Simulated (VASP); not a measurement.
# GaO (P6_3/mmc) in VASP: relaxation of cell and atoms with PBEsol

Aim: the relaxation of cell and atoms of GaO with PBEsol.

Everything below comes from runs of VASP 6.6.1. Logs are shortened: lines on timing, memory, paths and dates and some standing lists are left out, and cuts for length are marked.

## (1) The cell of the first run

Symmetry: P6_3/mmc, No. 194, hexagonal system. Conventional cell: a = 3.070 Å, b = 3.070 Å, c = 12.882 Å, α = 90.00°, β = 90.00°, γ = 120.00°. Ga (site symmetry 3m) has 3 O at 1.91 Å and 1 Ga at 2.48 Å within 2.5 Å. O (site symmetry 3m) has 3 Ga at 1.91 Å within 2.5 Å.

## (2) Relaxation of cell and atoms, PBEsol

INCAR reads:

```
ALGO = Normal ; EDIFF = 1E-6
EDIFFG = -0.001 ; ENCUT = 600
GGA = PS ; IBRION = 2
ISIF = 3 ; ISMEAR = 0
LASPH = True ; LCHARG = False
LREAL = False ; LWAVE = False
NELM = 100 ; NSW = 80
PREC = Accurate ; SIGMA = 0.01
```

KPOINTS reads:

```
k-points
0
Gamma
  12 12 2
```

POSCAR reads:

```
GaO
1.0
    3.0699135487      0.0000000000      0.0000000000
   -1.5349567743      2.6586231206      0.0000000000
    0.0000000000      0.0000000000     12.8821366069
Ga O
4 4
Direct
    0.3333333333      0.6666666667      0.1539264505
    0.6666666667      0.3333333333      0.6539264505
    0.3333333333      0.6666666667      0.3460735495
    0.6666666667      0.3333333333      0.8460735495
    0.3333333333      0.6666666667      0.5980697903
    0.6666666667      0.3333333333      0.0980697903
    0.3333333333      0.6666666667      0.9019302097
    0.6666666667      0.3333333333      0.4019302097
```

Potentials or basis: VASP PAW PBE potentials, release 64 (Ga_d, O).

Launch:

```console
$ cat potpaw_PBE.64/Ga_d/POTCAR potpaw_PBE.64/O/POTCAR > POTCAR
$ mpirun -np 1 vasp_std > vasp.out
```

OUTCAR:

```text
EDIFF = 1E-6
   EDIFFG = -0.001
   ENCUT = 600
   GGA = PS
   IBRION = 2
   ISIF = 3
   ISMEAR = 0
   LASPH = True
   LREAL = False
   NELM = 100
   NSW = 80
   PREC = Accurate

 ion  position               nearest neighbor table
   1  0.333  0.667  0.154-   6 1.91   6 1.91   6 1.91   3 2.48
   2  0.667  0.333  0.654-   5 1.91   5 1.91   5 1.91   4 2.48
   3  0.333  0.667  0.346-   8 1.91   8 1.91   8 1.91   1 2.48
   4  0.667  0.333  0.846-   7 1.91   7 1.91   7 1.91   2 2.48
   5  0.333  0.667  0.598-   2 1.91   2 1.91   2 1.91
   6  0.667  0.333  0.098-   1 1.91   1 1.91   1 1.91
   7  0.333  0.667  0.902-   4 1.91   4 1.91   4 1.91
   8  0.667  0.333  0.402-   3 1.91   3 1.91   3 1.91

  LATTYP: Found a hexagonal cell.
 ALAT       =     3.0699135487
 C/A-ratio  =     4.1962538692

  Lattice vectors:

 A1 = (   3.0699135487,   0.0000000000,   0.0000000000)
 A2 = (  -1.5349567743,   2.6586231206,   0.0000000000)
 A3 = (   0.0000000000,   0.0000000000,  12.8821366069)

Analysis of symmetry for initial positions (statically):
=====================================================================
 Subroutine PRICEL returns:
 Original cell was already a primitive cell.

 Routine SETGRP: Setting up the symmetry group for a
 hexagonal supercell.

 Subroutine GETGRP returns: Found 24 space group operations
 (whereof 12 operations were pure point group operations)
 out of a pool of 24 trial point group operations.

The static configuration has the point symmetry D_3d.
 The point group associated with its full space group is D_6h.

Analysis of symmetry for dynamics (positions and initial velocities):
=====================================================================
 Subroutine PRICEL returns:
 Original cell was already a primitive cell.

 Routine SETGRP: Setting up the symmetry group for a
 hexagonal supercell.

 Subroutine GETGRP returns: Found 24 space group operations
 (whereof 12 operations were pure point group operations)
 out of a pool of 24 trial point group operations.

The dynamic configuration has the point symmetry D_3d.
 The point group associated with its full space group is D_6h.

 Subroutine INISYM returns: Found 24 space group operations
 (whereof 12 operations are pure point group operations),
 and found     1 'primitive' translations

[... 122 lines left out ...]
   EFERMI_NEDOS =   21; number of points for ismear=-14 and -15
   IALGO  =     38    algorithm
   IMIX   =      4    mixing-type and parameters
     AMIX     =   0.40;   BMIX     =  1.00
     AMIX_MAG =   1.60;   BMIX_MAG =  1.00
  volume/ion in A,a.u.               =      13.14        88.69
  Fermi-wavevector in a.u.,A,eV,Ry     =   1.469228  2.776438 29.369942  2.158630
  Thomas-Fermi vector in A             =   2.584630
   LORBIT       =      0    0 simple, 1 ext, 2 COOP (PROOUT), +10 PAW based schemes
   GGA     = PS    functional components
   LHFCALC =     F    Hartree Fock is set to
   AEXX    =    0.0000 exact exchange contribution
   IVDW    =     0    specifies the selected vdW correction
   LEPSILON=     F    determine dielectric tensor
   LRPA    =     F    only Hartree local field effects (RPA)
 conjugate gradient relaxation of ions
 non-spin polarized calculation
 Gauss-broadening in eV      SIGMA  =   0.01
  energy-cutoff  :      600.00
  volume of cell :      105.14
 maximum number of plane-waves:      3564
 NGX is ok and might be reduce to    28

--------------------------------------- Ionic step        1  -------------------------------------------

 number of electron      76.0000008 magnetization

 Free energy of the ion-electron system (eV)
  ---------------------------------------------------
  ext. energy  EPLUGINS =         0.00000000
  ---------------------------------------------------
  free energy    TOTEN  =       -46.15453209 eV

  energy without entropy =      -46.15453209  energy(sigma->0) =      -46.15453209

------------------------ aborting loop because EDIFF is reached ----------------------------------------

  FORCE on cell =-STRESS in cart. coord.  units (eV):
  Direction    XX          YY          ZZ          XY          YZ          ZX
  --------------------------------------------------------------------------------------
  -------------------------------------------------------------------------------------
  Total        0.0863127      0.0863127     -0.1726611      0.0000000     -0.0000000      0.0000000
  in kB        1.3152691      1.3152691     -2.6310814      0.0000000     -0.0000000      0.0000000
  external PRESSURE =      -0.0001811 kB  Pullay stress =       0.0000000 kB
[... 107 lines left out ...]
  FREE ENERGIE OF THE ION-ELECTRON SYSTEM (eV)
  ---------------------------------------------------
  free  energy   TOTEN  =       -46.1546858662 eV

  energy  without entropy=      -46.1546858662  energy(sigma->0) =      -46.15468587

[... ionic steps 4 to 36 ...]

--------------------------------------- Ionic step       37  -------------------------------------------

 number of electron      76.0000010 magnetization

------------------------ aborting loop because EDIFF is reached ----------------------------------------
[... 79 lines left out ...]
--------------------------------------- Ionic step       39  -------------------------------------------

 number of electron      76.0000010 magnetization

 Free energy of the ion-electron system (eV)
  ---------------------------------------------------
  ext. energy  EPLUGINS =         0.00000000
  ---------------------------------------------------
  free energy    TOTEN  =       -46.15611460 eV

  energy without entropy =      -46.15611460  energy(sigma->0) =      -46.15611460

 E-fermi :   3.7936     XC(G=0): -11.0699

 val. band max:        3.6727090229   @ k =   0.0833  -0.0000   0.0000
 cond. band min:       4.6938526560   @ k =   0.0000   0.0000   0.0000
 fundamental gap:      1.0211436331
 Fermi energy:         3.7935898779

 k-point     1 :       0.0000    0.0000    0.0000
  band No.  band energies     occupation
      1     -15.5025      2.00000
      2     -15.4272      2.00000
      3     -15.2426      2.00000
      4     -15.1615      2.00000
      5     -10.1764      2.00000
      6     -10.1764      2.00000
[... 1141 lines left out ...]
     44      11.2378      0.00000
     45      11.5125      0.00000

 [... further k-points ...]
[... 5 lines left out ...]
  --------------------------------------------------------------------------------------
  -------------------------------------------------------------------------------------
  Total       -0.0071228     -0.0071228     -0.0025161     -0.0000000      0.0000000     -0.0000000
  in kB       -0.1096972     -0.1096972     -0.0387495     -0.0000000      0.0000000     -0.0000000
  external PRESSURE =      -0.0860480 kB  Pullay stress =       0.0000000 kB
[... 23 lines left out ...]
  FREE ENERGIE OF THE ION-ELECTRON SYSTEM (eV)
  ---------------------------------------------------
  free  energy   TOTEN  =       -46.1561145955 eV

  energy  without entropy=      -46.1561145955  energy(sigma->0) =      -46.15611460

 reached required accuracy - stopping structural energy minimisation
```

OSZICAR:

```text
N       E                     dE             d eps       ncg     rms          rms(c)
DAV:   1     0.978366153836E+03    0.97837E+03   -0.38940E+04  3747   0.332E+03
DAV:   2     0.151237273488E+03   -0.82713E+03   -0.79602E+03  3588   0.806E+02
[... 249 lines left out ...]
       N       E                     dE             d eps       ncg     rms          rms(c)
DAV:   1    -0.461560759991E+02    0.39287E-04   -0.10378E-04  4174   0.778E-02    0.704E-03
DAV:   2    -0.461560754890E+02    0.51007E-06   -0.86771E-06  3391   0.322E-02
  38 F= -.46156075E+02 E0= -.46156075E+02  d E =-.489983E-06
       N       E                     dE             d eps       ncg     rms          rms(c)
DAV:   1    -0.461561146121E+02   -0.38613E-04   -0.10326E-05  3856   0.247E-02    0.205E-03
DAV:   2    -0.461561145955E+02    0.16573E-07   -0.84288E-07  1730   0.904E-03
  39 F= -.46156115E+02 E0= -.46156115E+02  d E =-.395965E-04
```

CONTCAR:

```text
GaO
   1.00000000000000
     3.0746597976453960    0.0000000000000887   -0.0000000000000000
    -1.5373298987725439    2.6627334927593709    0.0000000000000000
     0.0000000000000000   -0.0000000000000000   12.7069827834345102
  Ga              O
     4     4
Direct
     0.3333333332999970    0.6666666667000030    0.1526846742732176
     0.6666666667000030    0.3333333332999970    0.6526846742732176
     0.3333333332999970    0.6666666667000030    0.3473153257267823
     0.6666666667000030    0.3333333332999970    0.8473153257267824
     0.3333333332999970    0.6666666667000030    0.5963698416331662
     0.6666666667000030    0.3333333332999970    0.0963698416331660
     0.3333333332999970    0.6666666667000030    0.9036301583668338
     0.6666666667000030    0.3333333332999970    0.4036301583668340

  0.00000000E+00  0.00000000E+00  0.00000000E+00
  0.00000000E+00  0.00000000E+00  0.00000000E+00
  0.00000000E+00  0.00000000E+00  0.00000000E+00
  0.00000000E+00  0.00000000E+00  0.00000000E+00
  0.00000000E+00  0.00000000E+00  0.00000000E+00
  0.00000000E+00  0.00000000E+00  0.00000000E+00
  0.00000000E+00  0.00000000E+00  0.00000000E+00
  0.00000000E+00  0.00000000E+00  0.00000000E+00
```

It took 28 min on 1 thread of AMD EPYC 9R45 (Zen 5), shared host; peak memory 0.37 GiB.

What came out:

```
Free energy                           : -46.1561 eV
Relaxed volume                        : 13.00 Å³/atom
Relaxed cell                          : a = 3.075 Å, b = 3.075 Å, c = 12.707 Å, α = 90.00°, β = 90.00°, γ = 120.00°
Space group after relaxing (to 0.1 Å) : P6_3/mmc (No. 194)
Energy gained by relaxing             : 0.2 meV/atom
Ionic steps                           : 39
Pressure after relaxing               : 0.0 GPa
Band gap on the k mesh                : 1.02 eV (least direct gap 1.03 eV)
```

The path:
```csv
step,energy change (eV),largest force (eV/Å),pressure (GPa),volume (Å³)
1,0.0000,0.0144,0.00,105.14
2,-0.0002,0.0283,-0.13,105.14
3,-0.0002,0.0230,-0.12,105.14
4,-0.0003,0.0226,0.06,105.01
5,-0.0003,0.0216,0.01,105.00
6,-0.0003,0.0224,0.04,104.97
7,-0.0003,0.0221,0.10,104.92
8,-0.0004,0.0234,0.04,104.90
9,-0.0008,0.0313,0.02,104.83
10,-0.0008,0.0444,-0.14,104.69
11,-0.0009,0.0376,-0.11,104.75
12,-0.0010,0.0351,-0.05,104.70
13,-0.0012,0.0274,-0.09,104.57
14,-0.0015,0.0111,-0.11,104.31
15,-0.0012,0.0282,-0.15,103.80
16,-0.0015,0.0118,-0.09,104.10
17,-0.0015,0.0091,-0.12,104.14
18,-0.0015,0.0101,-0.10,104.12
19,-0.0015,0.0088,0.09,103.99
20,-0.0015,0.0059,0.00,104.03
21,-0.0015,0.0064,0.07,104.02
22,-0.0015,0.0064,-0.01,104.02
23,-0.0015,0.0063,0.01,104.02
24,-0.0015,0.0020,0.01,104.02
25,-0.0015,0.0028,0.01,104.02
26,-0.0015,0.0033,0.01,104.02
27,-0.0015,0.0043,0.01,104.02
28,-0.0015,0.0018,0.01,104.02
29,-0.0015,0.0017,0.01,104.02
30,-0.0015,0.0013,0.01,104.02
31,-0.0015,0.0017,0.00,104.03
32,-0.0015,0.0028,-0.01,104.04
33,-0.0015,0.0015,0.03,104.03
34,-0.0015,0.0026,0.01,104.04
35,-0.0015,0.0029,-0.02,104.04
36,-0.0015,0.0017,-0.01,104.04
37,-0.0016,0.0007,0.05,104.03
38,-0.0015,0.0031,0.01,104.03
39,-0.0016,0.0008,-0.01,104.03
```

Final structure:
```
CELL_PARAMETERS angstrom
3.07466 0.00000 0.00000
-1.53733 2.66273 0.00000
0.00000 0.00000 12.70698
ATOMIC_POSITIONS crystal
Ga 0.33333 0.66667 0.15268
Ga 0.66667 0.33333 0.65268
Ga 0.33333 0.66667 0.34732
Ga 0.66667 0.33333 0.84732
O 0.33333 0.66667 0.59637
O 0.66667 0.33333 0.09637
O 0.33333 0.66667 0.90363
O 0.66667 0.33333 0.40363
```

Levels at points of the mesh, in eV from the valence-band top:
```
           k point  band 35  band 36  band 37  band 38  band 39  band 40  band 41  band 42
(0.00, 0.00, 0.00)    -2.22    -2.22    -1.60    -0.01     1.02     2.28     4.47     4.66
(0.50, 0.00, 0.00)    -2.76    -2.44    -0.75    -0.26     2.38     2.93     5.30     5.34
(0.00, 0.00, 0.50)    -2.23    -2.23    -0.86    -0.86     1.77     1.77     4.58     4.58
(0.50, 0.00, 0.50)    -2.59    -2.59    -0.49    -0.49     2.64     2.64     5.37     5.37
```

Caveat: the PAW data sets were made with another functional, which shifts forces and pressure a little. A k mesh can miss the band edges.
